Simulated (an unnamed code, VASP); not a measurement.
## MnBi3Rh: VASP beside the unnamed code

```
Mn Rh Bi
1.0
     4.58404   -6.83028    0.00000
     4.58404    6.83028    0.00000
     0.00000    0.00000    4.07231
Mn Rh Bi
2 2 6
Direct
  0.50000 0.50000 0.50000
  0.00000 0.00000 0.00000
  0.29199 0.29199 0.00000
  0.70801 0.70801 0.00000
  0.65261 0.34739 0.00000
  0.34739 0.65261 0.00000
  0.06052 0.30916 0.50000
  0.93948 0.69084 0.50000
  0.30916 0.06052 0.50000
  0.69084 0.93948 0.50000
```

Alike in both runs: functional PBE; k mesh 4 × 4 × 6; occupations gaussian, width 0.05 eV; collinear spin.

The unnamed code relaxed the structure, and its values are those at the end. VASP's run is a single point on that final structure, the one shown.

|  | VASP | unnamed code |
| --- | --- | --- |
| version | VASP 6.6.1 | unnamed code |
| potentials or method | VASP PAW PBE potentials, release 64 (Mn_pv, Rh_pv, Bi_d) | scalar-relativistic, plane waves, PAW |
| plane-wave cutoff (eV) | 520 | 420 |
| valence electrons in the cell | 146 | 154 |

```tsv
	VASP	unnamed code	unnamed code less VASP
gap on the k mesh at the Fermi level (eV)	none	none	-
pressure (GPa)	0.0	0.1	+0.01
rms of the force components (eV/Å)	0.009	0.006	-0.0029
net moment per atom (μB)	0.75	0.75	0.000
size of the moment on the site where the two differ most (μB)	3.46	3.49	+0.028
```

Site moments also hang on the region over which each program counts them. A gap of «none» marks a metal or a gap that the smearing closes. The functional is the same, so the differences come from potentials, cutoffs and numerics. VASP's potentials hold 146 valence electrons a cell and the unnamed code's 154, so a difference there can come from the potentials and not from the codes.

Spin-orbit coupling is off throughout.

Cost of the runs:

|  | VASP | unnamed code |
| --- | --- | --- |
| wall time | not given | 143 s |
| run on | 4 cores (one MPI rank each) | 8 threads |
| processor | Intel Xeon Platinum 8488C (Sapphire Rapids) | Intel Xeon Platinum 8259CL (Skylake/Cascade Lake) |
| launch command | `mpirun -np 4 vasp_std > vasp.out` | `dft run input.yaml --threads 8 --pin off --max-ram 22528MiB --backend cpu --events-out ev --progress --plain --runs-dir out` |

Each run was timed once on a host shared with other jobs, which can slow it. The unnamed code's time covers its whole relaxation, of 7 steps. The unnamed code was a development build.
